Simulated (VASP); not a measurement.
Set up this calculation in VASP 6.6.1, as the native input.

| Property | Result |
| --- | --- |
| Task | relaxation of cell and atoms |
| Functional | PBE |
| Potentials or basis | VASP PAW PBE potentials, release 64 (Zr_sv, O, F) |
| Cutoff | 600 eV |
| k mesh | 4 × 4 × 6 |
| Occupations | gaussian, width 0.1 eV |
| Spin | no spin polarisation |
| Dipole correction | no |
| Further INCAR settings | ALGO = Normal; EDIFF = 1e-06; IBRION = 2; EDIFFG = -0.04; NSW = 90; ISIF = 3 |

The structure of Zr2OF2 lies in POSCAR:

```
Zr2OF2
1.0
    6.2422209700      0.0000000000      0.0000000000
    0.0000000000      6.2422209700      0.0000000000
    0.0000000000      0.0000000000      3.4964566200
Zr O F
4 2 4
Direct
    0.6211299900      0.1211299900      0.0000000000
    0.3788700100      0.8788700100      0.0000000000
    0.8788700100      0.6211299900      0.0000000000
    0.1211299900      0.3788700100      0.0000000000
    0.0000000000      0.0000000000      0.0000000000
    0.5000000000      0.5000000000      0.0000000000
    0.1791399900      0.6791399900      0.5000000000
    0.8208600100      0.3208600100      0.5000000000
    0.3208600100      0.1791399900      0.5000000000
    0.6791399900      0.8208600100      0.5000000000
```

The cell was generated, and may not be a known phase.

The input as run:

INCAR

```
SYSTEM = Zr2OF2
PREC = Accurate
ENCUT = 600
EDIFF = 1E-6
ISMEAR = 0
SIGMA = 0.1
LREAL = .False.
LASPH = .True.
NELM = 100
ALGO = Normal
ISIF = 3
LWAVE = .False.
LCHARG = .False.
GGA = PE
IBRION = 2
NSW = 90
EDIFFG = -0.04
```

KPOINTS

```
regular mesh
0
Gamma
  4 4 6
  0 0 0
```

Potentials or basis: VASP PAW PBE potentials, release 64 (Zr_sv, O, F).

The run is started by

```bash
$ cat potpaw_PBE.64/Zr_sv/POTCAR potpaw_PBE.64/O/POTCAR potpaw_PBE.64/F/POTCAR > POTCAR
$ mpirun -np 1 vasp_std > vasp.out
```

Results of the run:

```yaml
Relaxed_volume: 15.47 Å³/atom
Relaxed_cell: a = 6.056 Å, b = 6.056 Å, c = 4.218 Å, α = 90.00°, β = 90.00°, γ = 90.00°
Space_group_after_relaxing_to_0.1_Å: P4/mbm (No. 127)
Energy_gained_by_relaxing: 1309.4 meV/atom
Ionic_steps: 17
Pressure_after_relaxing: 0.1 GPa
Largest_force_after_relaxing: 0.034 eV/Å
Band_gap_on_the_k_mesh: zero (bands 44 and 45 overlap by 1.08 eV)
```

Caveat: a cell axis changed by over 15 % at a fixed basis, so the end point is rough.

Run time: 46 min on 1 thread of Oxide Virtual Turin-like Processor, with other jobs on the host, peak memory 0.34 GiB.
